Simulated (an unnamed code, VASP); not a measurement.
TiO2: VASP beside the unnamed code

```
CELL_PARAMETERS angstrom
-4.51500 5.49700 4.93900
4.51500 -5.49700 4.93900
4.51500 5.49700 -4.93900
ATOMIC_POSITIONS crystal
Ti 0.21050 0.12500 0.08550
Ti 0.71050 0.62500 0.08550
Ti 0.71050 0.12500 0.58550
Ti 0.21050 0.62500 0.58550
Ti 0.03950 0.12500 0.41450
Ti 0.53950 0.62500 0.41450
Ti 0.53950 0.12500 0.91450
Ti 0.03950 0.62500 0.91450
Ti 0.78950 0.37500 0.41450
Ti 0.28950 0.87500 0.41450
Ti 0.28950 0.37500 0.91450
Ti 0.78950 0.87500 0.91450
Ti 0.96050 0.37500 0.08550
Ti 0.46050 0.87500 0.08550
Ti 0.46050 0.37500 0.58550
Ti 0.96050 0.87500 0.58550
O 0.39400 0.34900 0.33100
O 0.89400 0.84900 0.33100
O 0.89400 0.34900 0.83100
O 0.39400 0.84900 0.83100
O 0.01800 0.06300 0.16900
O 0.51800 0.56300 0.16900
O 0.51800 0.06300 0.66900
O 0.01800 0.56300 0.66900
O 0.85600 0.18700 0.45500
O 0.35600 0.68700 0.45500
O 0.35600 0.18700 0.95500
O 0.85600 0.68700 0.95500
O 0.73200 0.40100 0.04500
O 0.23200 0.90100 0.04500
O 0.23200 0.40100 0.54500
O 0.73200 0.90100 0.54500
O 0.60600 0.15100 0.16900
O 0.10600 0.65100 0.16900
O 0.10600 0.15100 0.66900
O 0.60600 0.65100 0.66900
O 0.98200 0.43700 0.33100
O 0.48200 0.93700 0.33100
O 0.48200 0.43700 0.83100
O 0.98200 0.93700 0.83100
O 0.14400 0.31300 0.04500
O 0.64400 0.81300 0.04500
O 0.64400 0.31300 0.54500
O 0.14400 0.81300 0.54500
O 0.26800 0.09900 0.45500
O 0.76800 0.59900 0.45500
O 0.76800 0.09900 0.95500
O 0.26800 0.59900 0.95500
```

Alike in both runs: task single point; functional PBE; k mesh 2 × 2 × 2; occupations gaussian, width 0.05 eV; no spin polarisation.

```csv
,VASP,unnamed code
version,VASP 6.6.1,unnamed code
potentials or method,"VASP PAW PBE potentials, release 64 (Ti_sv, O)","scalar-relativistic, plane waves, PAW"
plane-wave cutoff (eV),520,420
valence electrons in the cell,384,384
```

```tsv
	VASP	unnamed code	unnamed code less VASP
gap on the k mesh at the Fermi level (eV)	2.45	2.48	+0.027
rms of the force components (eV/Å)	0.328	0.333	+0.0046
```

Atom by atom the forces differ by 0.011 eV/Å (rms over components).

The k mesh is coarse, so the values compare programs but aren't converged.

Cost of the runs:

|  | VASP | unnamed code |
| --- | --- | --- |
| wall time | not given | 3.9 s |
| run on | 1 MPI rank | 4 threads |
| processor | AMD EPYC 7R13 (Zen 3) | AMD EPYC 9R45 (Zen 5) |
| GPUs | 1 NVIDIA H100 GPU | none |
| launch command | `mpirun -np 1 vasp_std > vasp.out` | `dft run input.yaml --threads 4 --pin off --max-ram 10240MiB --backend cpu --events-out ev --progress --plain --runs-dir out` |

Each run was timed once on a shared host, so it is rough. A time includes anything else that the run computed. The unnamed code was a development build.
